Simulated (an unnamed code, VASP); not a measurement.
# One calculation of CaOs, two programs

```
Ca Os
1.0
     1.80160    1.04016    5.12132
    -1.80160    1.04016    5.12132
     0.00000   -2.08031    5.12132
Ca Os
1 1
Direct
  0.00000 0.00000 0.00000
  0.50000 0.50000 0.50000
```

Alike in both runs: task relaxation of cell and atoms; functional PBE; k mesh 6 × 6 × 6; occupations gaussian, width 0.1 eV; no spin polarisation.

|  | VASP | unnamed code |
| --- | --- | --- |
| version | VASP 6.6.1 | unnamed code |
| potentials or method | VASP PAW PBE potentials, release 64 (Ca_sv, Os) | scalar-relativistic, plane waves, PAW |
| plane-wave cutoff (eV) | 600 | 420 |
| valence electrons in the cell | 18 | 26 |

The unnamed code gave:

- gap on the k mesh at the Fermi level, each at its own relaxed structure (eV): none
- relaxed volume (Å³/atom): 18.72
- relaxed length of the cell vector where the two differ most in proportion (Å): 5.091

What did VASP give for the same quantities?

gap on the k mesh at the Fermi level, each at its own relaxed structure (eV): none; relaxed volume (Å³/atom): 18.81; relaxed length of the cell vector where the two differ most in proportion (Å): 5.064.

A gap of «none» marks a metal or a gap that the smearing closes. VASP's potentials hold 18 valence electrons a cell and the unnamed code's 26, so a difference there can come from the potentials and not from the codes.

Neither program's run includes spin-orbit coupling. Noted on VASP's run: the volume moved by over 15 %.

How long it took:

|  | VASP | unnamed code |
| --- | --- | --- |
| wall time | not given | 13 s |
| run on | 1 core | 1 thread |
| processor | Intel Xeon 6975P-C (Granite Rapids) | Arm Neoverse V1 |
| launch command | `mpirun -np 1 vasp_std > vasp.out` | `dft run input.yaml --threads 1 --pin off --max-ram 2048MiB --backend cpu --events-out ev --progress --plain --runs-dir out` |

Each run was timed once on a host shared with other jobs, which can slow it. The unnamed code's time covers its whole relaxation, of 7 steps. The unnamed code was a development build.
